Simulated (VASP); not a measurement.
Write the native input for VASP 6.6.1 that does the following.

| Property | Result |
| --- | --- |
| Task | single point |
| Functional | PBE |
| Potentials or basis | VASP PAW PBE potentials, release 64 (Fe) |
| Cutoff | 520 eV |
| k mesh | 13 × 13 × 13 |
| Occupations | gaussian, width 0.024 eV |
| Spin | collinear spin, ferromagnetic start |
| Starting moments | [3.0] μB |
| Dipole correction | no |
| Further INCAR settings | ALGO = Normal; EDIFF = 1e-06; NBANDS = 14 |

The structure of Fe lies in POSCAR:

```
Fe
1.0
    0.0000000000      1.9417396906      1.9651051623
    1.4984397099      0.0000000000      1.9651051623
    1.4984397099      1.9417396906      0.0000000000
Fe
1
Direct
    0.0000000000      0.0000000000      0.0000000000
```

These files were run (other wordings do the same):

INCAR

```
SYSTEM = Fe
PREC = Accurate ; ENCUT = 520
EDIFF = 1E-6 ; ISMEAR = 0
SIGMA = 0.024 ; LREAL = .False.
LASPH = .True. ; NELM = 150
ALGO = Normal ; ISIF = 2
LWAVE = .False. ; LCHARG = .False.
ISPIN = 2 ; MAGMOM = 3
LORBIT = 11 ; LMAXMIX = 4
GGA = PE ; NBANDS = 14
```

KPOINTS

```
regular mesh
0
Gamma
  13 13 13
  0 0 0
```

Potentials or basis: VASP PAW PBE potentials, release 64 (Fe).

Run with:

```bash
$ cat potpaw_PBE.64/Fe/POTCAR > POTCAR
$ mpirun -np 1 vasp_std > vasp.out
```

Results of the run:

```yaml
Pressure: -1.2 GPa
Net_moment: 2.19 μB per cell
Site_moments: Fe +2.19 μB
Valence_electrons_inside_the_program's_atomic_spheres: Fe 7.26
```

Caveat: the stress differs along the axes, from -6 to 2 GPa.

Run time: 2.4 min on 1 thread of Intel Xeon 8259CL, with other jobs on the host, peak memory 0.2 GiB.
